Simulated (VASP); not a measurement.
# RuS2: single point with PBE

RuS2:

```xyz
3
Lattice="-1.4410 1.4410 6.7100 1.4410 -1.4410 6.7100 1.4410 1.4410 -6.7100" Properties=species:S:1:pos:R:3 pbc="T T T"
Ru    0.0000    0.0000    0.0000
S     0.0000    0.0000    8.1742
S     0.0000    0.0000    5.2459
```

- Program: VASP 6.6.1
- Task: single point
- Functional: PBE
- Potentials or basis: VASP PAW PBE potentials, release 64 (Ru_pv, S)
- Cutoff: 500 eV
- k mesh: 6 × 6 × 6
- Occupations: gaussian, width 0.1 eV
- Spin: no spin polarisation
- Dipole correction: no
- Further INCAR settings: ALGO = Normal; EDIFF = 1e-06; NBANDS = 20

```yaml
Pressure: -0.1 GPa
Largest_force: 0.003 eV/Å
Band_gap_on_the_k_mesh: zero (bands 13 and 14 overlap by 1.12 eV)
```

Forces in eV/Å, atoms in the order of the input:
```
Ru   0.000  0.000  0.000
S    0.000  0.000 -0.003
S    0.000  0.000  0.003
```

Stress tensor (GPa, compression positive):
```
-0.16  0.00  0.00
 0.00 -0.16  0.00
 0.00  0.00 -0.01
```

Levels at points of the mesh, in eV from the Fermi level:
| k point | band 10 | band 11 | band 12 | band 13 | band 14 | band 15 | band 16 | band 17 |
| --- | --- | --- | --- | --- | --- | --- | --- | --- |
| (0.00, 0.00, 0.00) | -2.27 | -1.90 | -1.05 | -0.64 | -0.64 | 2.63 | 2.63 | 5.26 |
| (0.50, 0.00, 0.00) | -3.77 | -3.62 | -1.73 | 0.33 | 0.69 | 1.71 | 2.69 | 5.13 |
| (0.50, 0.50, 0.00) | -5.31 | -2.11 | -0.57 | 0.45 | 0.86 | 1.07 | 2.54 | 3.95 |
| (0.50, 0.50, 0.50) | -3.35 | -1.44 | -1.05 | -0.67 | -0.67 | 2.69 | 2.69 | 6.84 |

Wall time 92 s on 1 thread of Intel Xeon 8481C (shared host), peak memory 0.38 GiB.

Caveat: the k points lie up to 0.37 Å⁻¹ apart, too coarse for converged energies and pressures of a metal.
